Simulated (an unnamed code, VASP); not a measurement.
One calculation of Au, two programs

File INCAR:

```
SYSTEM = Au
ALGO = Fast
EDIFF = 1E-6
EDIFFG = -0.04
ENCUT = 600
GGA = PS
IBRION = 2
ISIF = 3
ISMEAR = 0
LASPH = .True.
LCHARG = .False.
LREAL = .False.
LWAVE = .False.
NELM = 60
NSW = 90
PREC = Accurate
SIGMA = 0.1
```

The input KPOINTS:

```
k-points
0
Gamma
  8 8 8
  0 0 0
```

File POSCAR:

```
Au
1.0
   -1.6799803029      1.6799803029      1.5087583901
    1.6799803029     -1.6799803029      1.5087583901
    1.6799803029      1.6799803029     -1.5087583901
Au
1
Direct
    0.5000000000      0.5000000000      0.0000000000
```

Input for the unnamed code:

```yaml
crystal:
  lattice:
    - [-1.6799803029, 1.6799803029, 1.5087583901]
    - [1.6799803029, -1.6799803029, 1.5087583901]
    - [1.6799803029, 1.6799803029, -1.5087583901]
  atoms:
    - { symbol: Au, position: [0.5, 0.5, 0.0] }
basis:
  ecutwfc: 420
kpoints:
  mp_grid: { grid: [8, 8, 8] }
hamiltonian:
  xc: pbesol
scf:
  occupations: { method: gaussian, width: 0.1 }
  lower_state_search: "off"
output:
  forces: true
  stress: true
  eigenvalues: true
relax:
  adjacent_minimum: "off"
  f_tol: 0.04
  max_steps: 70
  cell: { stress_tol: 0.4 }
```

Alike in both runs: task relaxation of cell and atoms; functional PBEsol; k mesh 8 × 8 × 8; occupations gaussian, width 0.1 eV; no spin polarisation.

```csv
,VASP,unnamed code
version,VASP 6.6.1,unnamed code
potentials or method,"VASP PAW PBE potentials, release 64 (Au)","scalar-relativistic, plane waves, PAW"
plane-wave cutoff (eV),600,420
valence electrons in the cell,11,19
```

```tsv
	VASP	unnamed code	unnamed code less VASP
gap on the k mesh at the Fermi level, each at its own relaxed structure (eV)	none	none	-
relaxed volume (Å³/atom)	17.09	17.09	0.000
relaxed length of the cell vector where the two differ most in proportion (Å)	2.820	2.820	-0.0002
```

VASP's potentials were made for PBE, not for PBEsol. A gap of «none» marks a metal or a gap that the smearing closes. VASP's potentials hold 11 valence electrons a cell and the unnamed code's 19, so a difference there can come from the potentials and not from the codes.

Neither program's run includes spin-orbit coupling.
